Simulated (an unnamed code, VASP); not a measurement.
**One calculation of Si, two programs**

```xyz
4
Lattice="0.0000 -2.7008 -2.7008 0.0000 2.7008 -2.7008 5.5275 0.0000 0.0000" Properties=species:S:1:pos:R:3 pbc="T T T"
Si   -0.1013    0.0000   -2.7008
Si    2.8650    0.0000    0.0000
Si    1.3819    1.3504   -1.3504
Si    4.1456   -1.3504   -1.3504
```

Change from the starting cell: mode 6 frozen in at -0.099 Å, normal strain along x +0.0233.

Alike in both runs: task single point; functional LDA; k mesh 10 × 10 × 6; occupations gaussian, width 0.05 eV; no spin polarisation.

|  | VASP | unnamed code |
| --- | --- | --- |
| version | VASP 6.6.1 | unnamed code |
| potentials or method | VASP PAW LDA potentials, release 64 (Si), cutoff 520 eV | scalar-relativistic, plane waves, PAW |
| valence electrons in the cell | 16 | 16 |

|  | VASP | unnamed code | unnamed code less VASP |
| --- | --- | --- | --- |
| gap on the k mesh at the Fermi level (eV) | none | none | - |
| pressure (GPa) | -1.6 | -1.7 | -0.05 |
| traceless stress, the component that is largest in VASP (GPa) | -2.08 | -2.08 | -0.001 |
| rms of the force components (eV/Å) | 0.678 | 0.678 | -0.0002 |

LDA's correlation is that of Perdew and Zunger in VASP and of Perdew and Wang (1992) in the unnamed code. Atom by atom the forces differ by 0.000 eV/Å (rms over components). A gap of «none» marks a metal or a gap that the smearing closes.

Time and hardware:

- unnamed code: 27 s of wall time on 1 thread of an Arm Neoverse N1, started by `dft run input.yaml --threads 1 --pin off --max-ram 2048MiB --backend cpu --events-out ev --progress --plain --runs-dir out`.

Each run was timed once on a host shared with other jobs, which can slow it. A run may also have computed things that aren't shown. The unnamed code was a development build. These times show the scale of the cost.
